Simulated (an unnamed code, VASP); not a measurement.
**HgH: VASP beside the unnamed code**

```
CELL_PARAMETERS angstrom
3.73144 0.00000 0.00000
-1.86572 3.23152 0.00000
0.00000 0.00000 17.28569
ATOMIC_POSITIONS crystal
Hg 0.00000 0.00000 0.00000
Hg 0.33333 0.66667 0.25000
Hg 0.00000 0.00000 0.50000
Hg 0.66667 0.33333 0.75000
H 0.00000 0.00000 0.09595
H 0.00000 0.00000 0.90405
H 0.00000 0.00000 0.59595
H 0.00000 0.00000 0.40405
```

Alike in both runs: functional PBE; k mesh 6 × 6 × 2; occupations gaussian, width 0.02 eV; no spin polarisation.

The unnamed code relaxed the structure, and its values are those at the end. VASP's run is a single point on that final structure, the one shown.

|  | VASP | unnamed code |
| --- | --- | --- |
| version | VASP 6.6.1 | unnamed code |
| potentials or method | VASP PAW PBE potentials, release 64 (Hg_sv_GW, H) | scalar-relativistic, plane waves, PAW |
| plane-wave cutoff (eV) | 550 | 420 |
| valence electrons in the cell | 84 | 84 |

The unnamed code gave:

* gap on the k mesh at the Fermi level (eV): 0.92
* least direct gap on the mesh (eV): 1.27
* pressure (GPa): 0.0

Q: What did VASP give for the same quantities?

A: gap on the k mesh at the Fermi level (eV): 0.94; least direct gap on the mesh (eV): 1.29; pressure (GPa): -0.2.

Spin-orbit coupling is off throughout.

Cost of the runs:

|  | VASP | unnamed code |
| --- | --- | --- |
| wall time | not given | 7.1 s |
| run on | 1 core | 2 threads |
| processor | Intel Xeon 6975P-C (Granite Rapids) | Intel Xeon Platinum 8488C (Sapphire Rapids) |
| launch command | `mpirun -np 1 vasp_std > vasp.out` | `dft run input.yaml --threads 2 --pin off --max-ram 5120MiB --backend cpu --events-out ev --progress --plain --runs-dir out` |

Each run was timed once on a host shared with other jobs, which can slow it. The unnamed code's time covers its whole relaxation, of 3 steps. The unnamed code was a development build. These times show the scale of the cost.
